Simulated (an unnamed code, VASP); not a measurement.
HgTe in VASP and in the unnamed code

```xyz
2
Lattice="0.0000 3.2145 3.2145 3.2145 0.0000 3.2145 3.2145 3.2145 0.0000" Properties=species:S:1:pos:R:3 pbc="T T T"
Hg    0.0000    0.0000    0.0000
Te    4.8217    4.8217    4.8217
```

Alike in both runs: task relaxation of cell and atoms; functional HSE06; k mesh 4 × 4 × 4; occupations fermi-dirac, width 0.05 eV; no spin polarisation.

|  | VASP | unnamed code |
| --- | --- | --- |
| version | VASP 6.6.1 | unnamed code |
| potentials or method | VASP PAW PBE potentials, release 64 (Hg, Te) | unnamed-code PAW |
| plane-wave cutoff (eV) | 600 | 420 |
| valence electrons in the cell | 18 | 36 |

```tsv
	VASP	unnamed code	unnamed code less VASP
gap on the k mesh at the Fermi level, each at its own relaxed structure (eV)	none	none	-
relaxed volume (Å³/atom)	35.67	35.71	+0.036
relaxed length of the cell vector where the two differ most in proportion (Å)	4.655	4.657	+0.0016
```

A gap of «none» marks a metal or a gap that the smearing closes. VASP's potentials hold 18 valence electrons a cell and the unnamed code's 36, so a difference there can come from the potentials and not from the codes.

The k mesh is coarse, so the values compare programs but aren't converged. Spin-orbit coupling is off throughout. Noted on the unnamed code's run: the plane-wave basis is chosen anew once the cell has moved, so the energies of steps on either side of that aren't comparable.

Run times:

|  | VASP | unnamed code |
| --- | --- | --- |
| wall time | not given | 85 s |
| run on | 1 core | 2 threads |
| processor | AMD EPYC 9R45 (Zen 5) | Intel Xeon at 2.7 GHz |
| launch command | `mpirun -np 1 vasp_std > vasp.out` | `dft run input.yaml --threads 2 --pin off --max-ram 5632MiB --backend cpu --events-out ev --progress --plain --runs-dir out` |

Each time is that of a single run on a shared host, so it is rough. The unnamed code's time covers its whole relaxation, of 5 steps. The unnamed code was a development build. These times show the scale of the cost.
